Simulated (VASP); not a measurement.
Set up this calculation in VASP 6.6.1, as the native input.

```yaml
Task: single point
Functional: PBE
Potentials_or_basis: VASP PAW PBE potentials, release 64 (Mg, B)
Cutoff: 600 eV
k_mesh: 12 × 12 × 9
Occupations: fermi-dirac, width 0.1 eV
Spin: no spin polarisation
Dipole_correction: no
Further_INCAR_settings: ALGO = Normal; EDIFF = 1e-06; NBANDS = 11
```

The structure of MgB2 lies in POSCAR:

```
MgB2
1.0
    3.2567332873      0.0000000000      0.0000000000
   -1.6283666436      2.8204133688      0.0000000000
    0.0000000000      0.0000000000      3.1612481897
Mg B
1 2
Direct
    0.0000000000      0.0000000000      0.0000000000
    0.3333333333      0.6666666667      0.5000000000
    0.6666666667      0.3333333333      0.5000000000
```

One way to write it, as run:

INCAR

```
ALGO = Normal ; EDIFF = 1E-6
ENCUT = 600 ; GGA = PE
GGA_COMPAT = False ; ISIF = 2
ISMEAR = -1 ; LASPH = True
LCHARG = True ; LELF = True
LREAL = False ; LVHAR = True
LWAVE = False ; NBANDS = 11
NELM = 120 ; PREC = Accurate
SIGMA = 0.1
```

KPOINTS

```
k-points
0
Gamma
  12 12 9
```

Potentials or basis: VASP PAW PBE potentials, release 64 (Mg, B).

The run is started by

```bash
$ cat potpaw_PBE.64/Mg/POTCAR potpaw_PBE.64/B/POTCAR > POTCAR
$ mpirun -np 1 vasp_std > vasp.out
```

Results of the run:

- Pressure: -6.6 GPa
- Band gap on the k mesh: zero (bands 4 and 5 overlap by 4.97 eV)

Caveat: the stress differs along the axes, from -19 to 19 GPa.

Wall time 28 s on 1 thread of Intel Xeon 8481C (shared host), peak memory 0.19 GiB.
